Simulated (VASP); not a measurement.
# B33N31 (a cell with a defect) in VASP: relaxation of the atoms with PBEsol

Aim: the relaxation of the atoms of B33N31 (a cell with a defect) with PBEsol.

Everything below comes from runs of VASP 6.6.1. Logs are shortened: lines on timing, memory, paths and dates and some standing lists are left out, and cuts for length are marked.

### Step 1. The cell of the first run

The cell holds a defect, 64 atoms: a = 7.212 Å, b = 7.212 Å, c = 7.212 Å, α = 90.00°, β = 90.00°, γ = 90.00°.

### Step 2. Relaxation of the atoms, PBEsol

INCAR

```
SYSTEM = B33N31
  PREC = Accurate
  ENCUT = 520
  EDIFF = 1E-6
  ISMEAR = -1
  SIGMA = 0.05
  LREAL = Auto
  LASPH = .TRUE.
  NELM = 100
  ALGO = Normal
  ISIF = 2
  LWAVE = .FALSE.
  LCHARG = .FALSE.
  GGA = PS
  IBRION = 2
  NSW = 100
  EDIFFG = -0.03
  NELECT = 252.0
  ISYM = 0
  NCORE = 4
```

KPOINTS

```
Automatic mesh
0
Gamma
  1 1 1
  0.25 0.25 0.25
```

POSCAR

```
B33N31
1.0
    7.2115910000      0.0000000000      0.0000000000
    0.0000000000      7.2115910000      0.0000000000
    0.0000000000      0.0000000000      7.2115910000
B N
33 31
Direct
    0.9961320000      0.9959170000      0.0015130000
    0.9960320000      0.9957900000      0.4970770000
    0.9993090000      0.5001120000      0.9961480000
    0.0027210000      0.5051720000      0.5011830000
    0.4979550000      0.9993140000      0.9964760000
    0.5004230000      0.0026310000      0.5016910000
    0.5031390000      0.5015250000      0.9983910000
    0.4998580000      0.4953150000      0.4985510000
    0.6282310000      0.6262330000      0.6271310000
    0.2500350000      0.2496530000      0.9981770000
    0.2488100000      0.2498950000      0.4983740000
    0.2555120000      0.7463310000      0.9976410000
    0.2486430000      0.7502320000      0.5031500000
    0.7468590000      0.2516820000      0.9997120000
    0.7500680000      0.2499710000      0.5005970000
    0.7569430000      0.7481180000      0.0045550000
    0.7470920000      0.7516700000      0.5023460000
    0.2485210000      0.0061440000      0.2525260000
    0.2472750000      0.0001600000      0.7447560000
    0.2536490000      0.4943970000      0.2494920000
    0.2477240000      0.5044220000      0.7488640000
    0.7477840000      0.9998210000      0.2463990000
    0.7472060000      0.0023390000      0.7543750000
    0.7515510000      0.4999630000      0.2489400000
    0.7486290000      0.4986090000      0.7518880000
    0.0039750000      0.2495270000      0.2441910000
    0.9956720000      0.2484570000      0.7547330000
    0.9985740000      0.7560570000      0.2481990000
    0.0060160000      0.7503140000      0.7484620000
    0.5044520000      0.2488910000      0.2468840000
    0.5037860000      0.2545520000      0.7466810000
    0.5009840000      0.7516630000      0.2524830000
    0.5036750000      0.7489220000      0.7516970000
    0.1253000000      0.1238630000      0.1238860000
    0.1296780000      0.1249480000      0.6256920000
    0.1222910000      0.6281830000      0.1243430000
    0.1247780000      0.6238830000      0.6257180000
    0.6256910000      0.1270670000      0.1256750000
    0.6274140000      0.1283510000      0.6263120000
    0.6281020000      0.6258740000      0.1287980000
    0.3694110000      0.3735330000      0.1241970000
    0.3722600000      0.3750960000      0.6228950000
    0.3728150000      0.8709260000      0.1266460000
    0.3753610000      0.8764220000      0.6206300000
    0.8753910000      0.3790490000      0.1218040000
    0.8785420000      0.3761840000      0.6232130000
    0.8764090000      0.8746880000      0.1275340000
    0.8806670000      0.8759960000      0.6237870000
    0.3727850000      0.1232100000      0.3709210000
    0.3757640000      0.1250960000      0.8804040000
    0.3737590000      0.6215800000      0.3739960000
    0.3757100000      0.6260540000      0.8771730000
    0.8744420000      0.1252770000      0.3755920000
    0.8753280000      0.1267810000      0.8710520000
    0.8695820000      0.6245370000      0.3760010000
    0.8726220000      0.6228350000      0.8694770000
    0.1257730000      0.3727380000      0.3763980000
    0.1199620000      0.3760540000      0.8773670000
    0.1274380000      0.8721290000      0.3783740000
    0.1256870000      0.8761210000      0.8716610000
    0.6298960000      0.3762660000      0.3770720000
    0.6240290000      0.3795320000      0.8759930000
    0.6273770000      0.8727250000      0.3784300000
    0.6283980000      0.8765550000      0.8746420000
```

Potentials or basis: VASP PAW PBE potentials, release 64 (B, N).

On the command line:

```sh
> cat potpaw_PBE.64/B/POTCAR potpaw_PBE.64/N/POTCAR > POTCAR
> mpirun -np 4 vasp_std > vasp.out
```

OUTCAR:

```text
SYSTEM = B33N31
   PREC = Accurate
   ENCUT = 520
   EDIFF = 1E-6
   ISMEAR = -1
   LREAL = Auto
   LASPH = .TRUE.
   NELM = 100
   ISIF = 2
   GGA = PS
   IBRION = 2
   NSW = 100
   EDIFFG = -0.03
   NELECT = 252.0
   ISYM = 0

 ion  position               nearest neighbor table
   1  0.996  0.996  0.002-  47 1.53  60 1.58  34 1.58  54 1.59
   2  0.996  0.996  0.497-  48 1.51  53 1.55  59 1.56  35 1.63
   3  0.999  0.500  0.996-  58 1.51  45 1.54  56 1.57  36 1.58
   4  0.003  0.505  0.501-  37 1.52  46 1.56  55 1.57  57 1.58
   5  0.498  0.999  0.996-  50 1.52  64 1.56  43 1.60  38 1.60
   6  0.500  0.003  0.502-  44 1.54  39 1.57  49 1.58  63 1.58
[... 56 lines left out ...]
  63  0.627  0.873  0.378-  17 1.52  32 1.55  22 1.58   6 1.58
  64  0.628  0.877  0.875-  23 1.52   5 1.56  33 1.56  16 1.61

IMPORTANT INFORMATION: All symmetrisations will be switched off!
NOSYMM: (Re-)initialisation of all symmetry stuff for point group C_1.

----------------------------------------------------------------------------------------

                                     Primitive cell

  volume of cell :     375.0535

  direct lattice vectors                    reciprocal lattice vectors
     7.211591000  0.000000000  0.000000000     0.138665656  0.000000000  0.000000000
     0.000000000  7.211591000  0.000000000     0.000000000  0.138665656  0.000000000
     0.000000000  0.000000000  7.211591000     0.000000000  0.000000000  0.138665656

  length of vectors
     7.211591000  7.211591000  7.211591000     0.138665656  0.138665656  0.138665656

  position of ions in fractional coordinates (direct lattice)
     0.996132000  0.995917000  0.001513000
     0.996032000  0.995790000  0.497077000
     0.999309000  0.500112000  0.996148000
     0.002721000  0.505172000  0.501183000
     0.497955000  0.999314000  0.996476000
     0.500423000  0.002631000  0.501691000
[... 56 lines left out ...]
     0.627377000  0.872725000  0.378430000
     0.628398000  0.876555000  0.874642000

  ion indices of the primitive-cell ions
   primitive index   ion index
                 1           1
                 2           2
                 3           3
                 4           4
                 5           5
                 6           6
[... 56 lines left out ...]
                63          63
                64          64

----------------------------------------------------------------------------------------

 KPOINTS: Automatic mesh

Automatic generation of k-mesh.
 Grid dimensions read from file:
 generate k-points for:    1    1    1

 Generating k-lattice:

  Cartesian coordinates                     Fractional coordinates (reciprocal lattice)
     0.138665656  0.000000000  0.000000000     1.000000000  0.000000000  0.000000000
     0.000000000  0.138665656  0.000000000     0.000000000  1.000000000  0.000000000
     0.000000000  0.000000000  0.138665656     0.000000000  0.000000000  1.000000000

  Length of vectors
     0.138665656  0.138665656  0.138665656

  Shift w.r.t. Gamma in fractional coordinates (k-lattice)
     0.250000000  0.250000000  0.250000000

 Subroutine IBZKPT returns following result:
 ===========================================

 Found      4 irreducible k-points:

 Following reciprocal coordinates:
            Coordinates               Weight
  0.250000  0.250000  0.250000      2.000000
 -0.250000  0.250000  0.250000      2.000000
 -0.250000 -0.250000  0.250000      2.000000
  0.250000 -0.250000  0.250000      2.000000
   k-points           NKPTS =      4   k-points in BZ     NKDIM =      4   number of bands    NBANDS=    159
   number of dos      NEDOS =    301   number of ions     NIONS =     64
   total plane-waves  NPLWV = 157464
   dimension x,y,z NGX =    54 NGY =   54 NGZ =   54
   dimension x,y,z NGXF=   108 NGYF=  108 NGZF=  108
   ions per type =              33  31
   NGX,Y,Z   is equivalent  to a cutoff of  12.45, 12.45, 12.45 a.u.
   NGXF,Y,Z  is equivalent  to a cutoff of  24.90, 24.90, 24.90 a.u.
 SYSTEM =  B33N31
   PREC   = accura    normal or accurate (medium, high low for compatibility)
   ISTART =      0    job   : 0-new  1-cont  2-samecut
   ICHARG =      2    charge: 1-file 2-atom 10-const
   ISPIN  =      1    spin polarized calculation?
   LNONCOLLINEAR =      F non collinear calculations
   LSORBIT =      F    spin-orbit coupling
   LASPH  =      T    aspherical Exc in radial PAW
   ENCUT  =  520.0 eV  38.22 Ry    6.18 a.u.  13.41 13.41 13.41*2*pi/ulx,y,z
   NELM   =    100;   NELMIN=  2; NELMDL= -5     # of ELM steps
   EDIFF  = 0.1E-05   stopping-criterion for ELM
   LREAL  =      T    real-space projection
   EDIFFG = -.3E-01   stopping-criterion for IOM
   NSW    =    100    number of steps for IOM
   IBRION =      2    ionic relax: 0-MD 1-quasi-New 2-CG
   NFREE  =      1    steps in history (QN), initial steepest desc. (CG)
   ISIF   =      2    stress and relaxation
   ISYM   =      0    0-nonsym 1-usesym 2-fastsym
   POTIM  = 0.5000    time-step for ionic-motion
   TEBEG  =    0.0;   TEEND  =   0.0 temperature during run
   PSTRESS=    0.0 pullay stress
   NELECT =     252.0000    total number of electrons
   NUPDOWN=      -1.0000    fix difference up-down
   EMIN   =  10.00;   EMAX   =-10.00  energy-range for DOS
   EFERMI =   0.00;   METHOD = LEGACY
   ISMEAR =    -1;   SIGMA  =   0.05  broadening in eV -4-tet -1-fermi 0-gaus
   EFERMI_NEDOS =   21; number of points for ismear=-14 and -15
   IALGO  =     38    algorithm
   IMIX   =      4    mixing-type and parameters
     AMIX     =   0.40;   BMIX     =  1.00
     AMIX_MAG =   1.60;   BMIX_MAG =  1.00
  volume/ion in A,a.u.               =       5.86        39.55
  Fermi-wavevector in a.u.,A,eV,Ry     =   1.433873  2.709626 27.973454  2.055991
  Thomas-Fermi vector in A             =   2.553343
   LORBIT       =      0    0 simple, 1 ext, 2 COOP (PROOUT), +10 PAW based schemes
   GGA     = PS    functional components
   LHFCALC =     F    Hartree Fock is set to
   AEXX    =    0.0000 exact exchange contribution
   IVDW    =     0    specifies the selected vdW correction
   LEPSILON=     F    determine dielectric tensor
   LRPA    =     F    only Hartree local field effects (RPA)
 conjugate gradient relaxation of ions
 non-spin polarized calculation
  energy-cutoff  :      520.00
  volume of cell :      375.05
 maximum number of plane-waves:     10107
 NGX is ok and might be reduce to    54

--------------------------------------- Ionic step        1  -------------------------------------------

 number of electron     252.0000021 magnetization

 Free energy of the ion-electron system (eV)
  ---------------------------------------------------
  ext. energy  EPLUGINS =         0.00000000
  ---------------------------------------------------
  free energy    TOTEN  =      -590.80953426 eV

  energy without entropy =     -590.79580581  energy(sigma->0) =     -590.80267003

------------------------ aborting loop because EDIFF is reached ----------------------------------------

  FORCE on cell =-STRESS in cart. coord.  units (eV):
  Direction    XX          YY          ZZ          XY          YZ          ZX
  --------------------------------------------------------------------------------------
  -------------------------------------------------------------------------------------
  Total      -12.9911166     -9.2252888    -10.6351180     -0.3645658     -1.2701212     -0.9009326
  in kB      -55.4962708    -39.4091703    -45.4317673     -1.5573752     -5.4257837     -3.8486607
  external PRESSURE =     -46.7790694 kB  Pullay stress =       0.0000000 kB
[... 275 lines left out ...]
  FREE ENERGIE OF THE ION-ELECTRON SYSTEM (eV)
  ---------------------------------------------------
  free  energy   TOTEN  =      -593.4176312155 eV

  energy  without entropy=     -593.3990945040  energy(sigma->0) =     -593.40836286

[... ionic steps 4 to 11 ...]

--------------------------------------- Ionic step       12  -------------------------------------------

 number of electron     252.0000088 magnetization

------------------------ aborting loop because EDIFF is reached ----------------------------------------
[... 191 lines left out ...]
--------------------------------------- Ionic step       14  -------------------------------------------

 number of electron     252.0000088 magnetization

 Free energy of the ion-electron system (eV)
  ---------------------------------------------------
  ext. energy  EPLUGINS =         0.00000000
  ---------------------------------------------------
  free energy    TOTEN  =      -593.78109686 eV

  energy without entropy =     -593.76032380  energy(sigma->0) =     -593.77071033

 E-fermi :   7.9672     XC(G=0): -13.0066

 val. band max:        7.7883007773   @ k =  -0.2500   0.2500   0.2500
 cond. band min:       8.1651257739   @ k =   0.2500  -0.2500   0.2500
 fundamental gap:      0.3768249966
 Fermi energy:         7.9672025247

 k-point     1 :       0.2500    0.2500    0.2500
  band No.  band energies     occupation
      1     -12.5095      2.00000
      2     -11.5780      2.00000
      3     -11.5767      2.00000
      4     -11.4008      2.00000
      5     -10.6412      2.00000
      6     -10.6403      2.00000
[... 130 lines left out ...]
    137      15.5398      0.00000
    138      15.6913      0.00000

 k-point     2 :      -0.2500    0.2500    0.2500
  band No.  band energies     occupation
      1     -12.5095      2.00000
      2     -11.5771      2.00000
      3     -11.5758      2.00000
      4     -11.4029      2.00000
      5     -10.6405      2.00000
      6     -10.6396      2.00000
[... 130 lines left out ...]
    137      15.5498      0.00000
    138      15.6949      0.00000

 k-point     3 :      -0.2500   -0.2500    0.2500
  band No.  band energies     occupation
      1     -12.5095      2.00000
      2     -11.5774      2.00000
      3     -11.5760      2.00000
      4     -11.4023      2.00000
      5     -10.6407      2.00000
      6     -10.6398      2.00000
[... 130 lines left out ...]
    137      15.5492      0.00000
    138      15.6937      0.00000

 k-point     4 :       0.2500   -0.2500    0.2500
  band No.  band energies     occupation
      1     -12.5095      2.00000
      2     -11.5780      2.00000
      3     -11.5752      2.00000
      4     -11.4025      2.00000
      5     -10.6412      2.00000
      6     -10.6393      2.00000
[... 130 lines left out ...]
    137      15.5494      0.00000
    138      15.6942      0.00000
 [bands above 138 left out]

------------------------ aborting loop because EDIFF is reached ----------------------------------------

  FORCE on cell =-STRESS in cart. coord.  units (eV):
  Direction    XX          YY          ZZ          XY          YZ          ZX
  --------------------------------------------------------------------------------------
  -------------------------------------------------------------------------------------
  Total      -13.2137246    -12.2370437    -13.0746997      0.2197465      0.0948227      0.1601945
  in kB      -56.4472213    -52.2749745    -55.8533263      0.9387272      0.4050696      0.6843289
  external PRESSURE =     -54.8585074 kB  Pullay stress =       0.0000000 kB
[... 79 lines left out ...]
  FREE ENERGIE OF THE ION-ELECTRON SYSTEM (eV)
  ---------------------------------------------------
  free  energy   TOTEN  =      -593.7810968647 eV

  energy  without entropy=     -593.7603238015  energy(sigma->0) =     -593.77071033

 reached required accuracy - stopping structural energy minimisation
```

It took 19 min on 4 MPI ranks of Oxide Virtual Turin-like, shared host; peak memory 0.21 GiB.

Results:

```
Free energy                  : -593.7811 eV
Energy gained by relaxing    : 46.4 meV/atom
Ionic steps                  : 14
Largest force after relaxing : 0.023 eV/Å
```

Forces on the atoms (eV/Å):
```
B   -0.002 -0.002 -0.004
B    0.003  0.002 -0.005
B    0.006 -0.005  0.004
B    0.011 -0.003 -0.001
B   -0.001  0.001  0.007
B    0.001  0.005  0.003
B   -0.006 -0.001  0.006
B   -0.011  0.007 -0.010
B    0.005  0.005  0.014
B   -0.001  0.002 -0.002
B   -0.002 -0.004 -0.009
B   -0.005 -0.002  0.003
B   -0.001 -0.002 -0.002
B   -0.001  0.003  0.003
B   -0.001  0.000  0.001
B   -0.001 -0.001  0.005
B    0.008 -0.015 -0.009
B    0.001 -0.005  0.006
B    0.002  0.001 -0.001
B   -0.005 -0.001 -0.001
B   -0.005  0.002 -0.001
B    0.002  0.001  0.000
B   -0.004  0.000 -0.007
B    0.001 -0.001 -0.003
B    0.013  0.012 -0.003
B   -0.007 -0.001 -0.003
B    0.003  0.003 -0.003
B    0.009  0.006  0.000
B    0.002 -0.003 -0.004
B   -0.004  0.002  0.000
B    0.003  0.004 -0.002
B    0.000 -0.003  0.001
B   -0.017 -0.016 -0.001
N    0.007 -0.003 -0.007
N   -0.003 -0.001  0.004
N   -0.002  0.004  0.000
N    0.001  0.000  0.000
N   -0.005 -0.001 -0.004
N    0.001 -0.002  0.005
N    0.009  0.003  0.003
N    0.009 -0.004 -0.004
N    0.005  0.009  0.004
N    0.004  0.005  0.001
N    0.004 -0.001  0.003
N   -0.006  0.001 -0.004
N    0.001  0.007  0.009
N   -0.006 -0.010 -0.002
N   -0.007 -0.003  0.005
N    0.006  0.003  0.007
N    0.005 -0.002 -0.006
N   -0.005  0.001 -0.005
N   -0.007 -0.003  0.015
N   -0.014  0.000  0.000
N   -0.008 -0.010  0.000
N    0.007 -0.001 -0.006
N    0.004  0.008  0.008
N   -0.001 -0.001 -0.005
N   -0.001 -0.001 -0.008
N    0.003  0.000  0.001
N   -0.001  0.005  0.001
N    0.005  0.009  0.001
N    0.001  0.008 -0.001
N    0.003 -0.005  0.003
N   -0.002 -0.005  0.001
```

The path:
| step | energy change (eV) | largest force (eV/Å) | pressure (GPa) |
| --- | --- | --- | --- |
| 1 | 0.0000 | 5.2997 | -4.68 |
| 2 | -0.7331 | 3.6643 | -3.96 |
| 3 | -2.6081 | 1.2644 | -5.62 |
| 4 | -2.8231 | 1.0711 | -5.34 |
| 5 | -2.9119 | 0.5556 | -5.53 |
| 6 | -2.9482 | 0.3950 | -5.45 |
| 7 | -2.9612 | 0.1871 | -5.49 |
| 8 | -2.9678 | 0.1222 | -5.48 |
| 9 | -2.9685 | 0.0812 | -5.48 |
| 10 | -2.9705 | 0.0450 | -5.48 |
| 11 | -2.9705 | 0.0443 | -5.48 |
| 12 | -2.9712 | 0.0304 | -5.48 |
| 13 | -2.9712 | 0.0308 | -5.48 |
| 14 | -2.9716 | 0.0235 | -5.49 |

Final structure:
```
B N
1.0
     7.21159    0.00000    0.00000
     0.00000    7.21159    0.00000
     0.00000    0.00000    7.21159
B N
33 31
Direct
  0.00053 0.00040 0.00004
  0.00251 0.00237 0.49750
  0.00234 0.49788 0.00188
  0.00145 0.50060 0.50019
  0.49796 0.00239 0.00199
  0.50051 0.00173 0.49997
  0.50066 0.50051 0.00107
  0.48663 0.48552 0.48614
  0.62487 0.62451 0.62371
  0.25012 0.25011 0.00002
  0.24814 0.24812 0.49749
  0.24835 0.75265 0.00181
  0.24909 0.74985 0.50012
  0.75275 0.24811 0.00202
  0.75004 0.24875 0.49997
  0.75003 0.74996 0.00114
  0.76414 0.76531 0.48623
  0.25010 0.00036 0.24962
  0.24817 0.00233 0.75226
  0.24829 0.49786 0.24783
  0.24913 0.50047 0.74940
  0.75274 0.00240 0.24769
  0.75020 0.00183 0.74965
  0.74989 0.50048 0.24862
  0.76409 0.48562 0.76399
  0.00053 0.25015 0.24971
  0.00247 0.24817 0.75226
  0.00229 0.75265 0.24783
  0.00157 0.74995 0.74953
  0.49791 0.24807 0.24764
  0.50043 0.24871 0.74957
  0.50059 0.74991 0.24858
  0.48683 0.76525 0.76391
  0.12530 0.12528 0.12489
  0.12532 0.12523 0.62487
  0.12531 0.62525 0.12481
  0.12530 0.62524 0.62485
  0.62535 0.12522 0.12482
  0.62531 0.12525 0.62482
  0.62528 0.62524 0.12483
  0.37513 0.37519 0.12473
  0.37400 0.37369 0.62549
  0.37521 0.87528 0.12487
  0.37443 0.87636 0.62405
  0.87545 0.37522 0.12496
  0.87620 0.37412 0.62407
  0.87547 0.87537 0.12480
  0.87653 0.87666 0.62561
  0.37505 0.12516 0.37459
  0.37511 0.12523 0.87506
  0.37444 0.62581 0.37395
  0.37486 0.62460 0.87532
  0.87558 0.12528 0.37469
  0.87558 0.12533 0.87505
  0.87585 0.62464 0.37425
  0.87603 0.62588 0.87560
  0.12517 0.37522 0.37479
  0.12541 0.37524 0.87497
  0.12539 0.87528 0.37475
  0.12528 0.87528 0.87496
  0.62595 0.37368 0.37350
  0.62452 0.37395 0.87594
  0.62455 0.87658 0.37373
  0.62619 0.87662 0.87598
```

Caveat: the cell carries a net charge on a neutralising background, which shifts energy and pressure; the cell is charged against a uniform background, so pressure and absolute levels hang on convention; the PAW data sets were made with another functional, which shifts forces and pressure a little.
